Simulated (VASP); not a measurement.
Wanted: the native input for a VASP 6.6.1 run.

* Task: single point
* Functional: r2SCAN
* Dispersion: rVV10
* Potentials or basis: VASP PAW PBE potentials, release 64 (Na_pv)
* Cutoff: 550 eV
* k mesh: 22 × 22 × 22
* Occupations: gaussian, width 0.1 eV
* Spin: no spin polarisation
* Dipole correction: no
* Further INCAR settings: ALGO = Normal; EDIFF = 1e-06; NBANDS = 10

Na:

```
CELL_PARAMETERS angstrom
0.00000 1.60887 1.60887
1.60887 0.00000 1.60887
1.60887 1.60887 0.00000
ATOMIC_POSITIONS crystal
Na 0.00000 0.00000 0.00000
```

This isn't the form of Na at room conditions, which is bcc.

These files were run (other wordings do the same):

POSCAR

```
Na
1.0
    0.0000000000      1.6088717521      1.6088717521
    1.6088717521      0.0000000000      1.6088717521
    1.6088717521      1.6088717521      0.0000000000
Na
1
Direct
    0.0000000000      0.0000000000      0.0000000000
```

INCAR.step1

```
SYSTEM = Na
ALGO = Normal
EDIFF = 1E-5
ENCUT = 550
GGA = PE
GGA_COMPAT = .FALSE.
ISMEAR = 0
LASPH = .TRUE.
LCHARG = .FALSE.
LREAL = .FALSE.
LWAVE = .TRUE.
NBANDS = 10
NELM = 120
PREC = Accurate
SIGMA = 0.1
```

INCAR.step2

```
SYSTEM = Na
ALGO = Normal
BPARAM = 11.95
CPARAM = 0.0093
EDIFF = 1E-6
ENCUT = 550
GGA_COMPAT = .FALSE.
ISIF = 2
ISMEAR = 0
ISTART = 1
IVDW_NL = 2
LASPH = .TRUE.
LCHARG = .FALSE.
LMIXTAU = .TRUE.
LREAL = .FALSE.
LUSE_VDW = .TRUE.
LWAVE = .FALSE.
METAGGA = R2SCAN
NBANDS = 10
NELM = 120
PREC = Accurate
SIGMA = 0.1
```

KPOINTS

```
k-points
0
G
  22 22 22
  0 0 0
```

Potentials or basis: VASP PAW PBE potentials, release 64 (Na_pv).

Launch:

```bash
$ cat potpaw_PBE.64/Na_pv/POTCAR > POTCAR
$ cp INCAR.step1 INCAR
$ mpirun -np 1 vasp_std > vasp.out
$ cp INCAR.step2 INCAR
$ mpirun -np 1 vasp_std > vasp.out
```

Results of the run:

```yaml
Pressure: 199.6 GPa
Band_gap_on_the_k_mesh: zero (an odd number of electrons rules out a gap without spin polarisation)
```

Caveat: the cell stands under pressure; the PAW data sets were made with another functional, which shifts forces and pressure a little.

It used 110 s of CPU time on 1 thread of Intel Xeon 8481C, with other jobs on the host.
